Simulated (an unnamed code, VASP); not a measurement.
## CrO2 in VASP and in the unnamed code

File INCAR:

```
SYSTEM = CrO2
ALGO = Normal
EDIFF = 1E-6
ENCUT = 520
GGA = PE
ISIF = 2
ISMEAR = -1
ISPIN = 2
LASPH = .TRUE.
LCHARG = .FALSE.
LMAXMIX = 4
LORBIT = 11
LREAL = .FALSE.
LWAVE = .FALSE.
MAGMOM = 3 3 0 0 0 0
NBANDS = 37
NELM = 150
PREC = Accurate
SIGMA = 0.05
```

KPOINTS

```
k-points
0
G
  5 5 8
  0 0 0
```

The input POSCAR:

```
CrO2
1.0
    4.4210000000      0.0442100000      0.0000000000
    0.0442100000      4.4210000000      0.0000000000
    0.0000000000      0.0000000000      2.9170000000
Cr O
2 4
Direct
    0.5000000000      0.5000000000      0.5000000000
    0.0000000000      0.0000000000      0.0000000000
    0.8010000000      0.1990000000      0.5000000000
    0.6990000000      0.6990000000      0.0000000000
    0.1990000000      0.8010000000      0.5000000000
    0.3010000000      0.3010000000      0.0000000000
```

input.yaml

```yaml
crystal:
  lattice:
    - [4.421, 0.04421, 0.0]
    - [0.04421, 4.421, 0.0]
    - [0.0, 0.0, 2.917]
  atoms:
    - { symbol: Cr, position: [0.5, 0.5, 0.5], spin: 3.0 }
    - { symbol: Cr, position: [0.0, 0.0, 0.0], spin: 3.0 }
    - { symbol: O, position: [0.801, 0.199, 0.5] }
    - { symbol: O, position: [0.699, 0.699, 0.0] }
    - { symbol: O, position: [0.199, 0.801, 0.5] }
    - { symbol: O, position: [0.301, 0.301, 0.0] }
hamiltonian:
  xc: pbe
  pseudopotentials: { kind: paw }
magnetization:
  spin_polarized: true
kpoints:
  mp_grid: { grid: [5, 5, 8] }
scf:
  occupations: { method: fermi_dirac, width: 0.05 }
output:
  forces: true
  stress: true
  eigenvalues: true
```

Alike in both runs: task single point; functional PBE; k mesh 5 × 5 × 8; occupations fermi-dirac, width 0.05 eV; collinear spin.

|  | VASP | unnamed code |
| --- | --- | --- |
| version | VASP 6.6.1 | unnamed code |
| potentials or method | VASP PAW PBE potentials, release 64 (Cr_pv, O) | unnamed-code PAW |
| plane-wave cutoff (eV) | 520 | 420 |
| valence electrons in the cell | 48 | 52 |

The unnamed code gave:

```
gap on the k mesh at the Fermi level (eV)                     : none
pressure (GPa)                                                : 2.5
traceless stress, the component that is largest in VASP (GPa) : -4.61
rms of the force components (eV/Å)                            : 0.134
net moment per atom (μB)                                      : 0.67
size of the moment on the site where the two differ most (μB) : 1.69
```

**Question.** Estimate VASP's values.

**Answer.** gap on the k mesh at the Fermi level (eV): none; pressure (GPa): 3.2; traceless stress, the component that is largest in VASP (GPa): -4.63; rms of the force components (eV/Å): 0.127; net moment per atom (μB): 0.67; size of the moment on the site where the two differ most (μB): 2.07.

Site moments also hang on the region over which each program counts them. Atom by atom the forces differ by 0.008 eV/Å (rms over components). A gap of «none» marks a metal or a gap that the smearing closes. VASP's potentials hold 48 valence electrons a cell and the unnamed code's 52, so a difference there can come from the potentials and not from the codes.

Time and hardware:

- unnamed code: 13 s of wall time on 2 threads of an Arm Neoverse V1, started by `dft run input.yaml --threads 2 --pin off --max-ram 5632MiB --backend cpu --events-out ev --progress --plain --runs-dir out`.

Each time is that of a single run on a shared host, so it is rough. A run may also have computed things that aren't shown. The unnamed code was a development build.
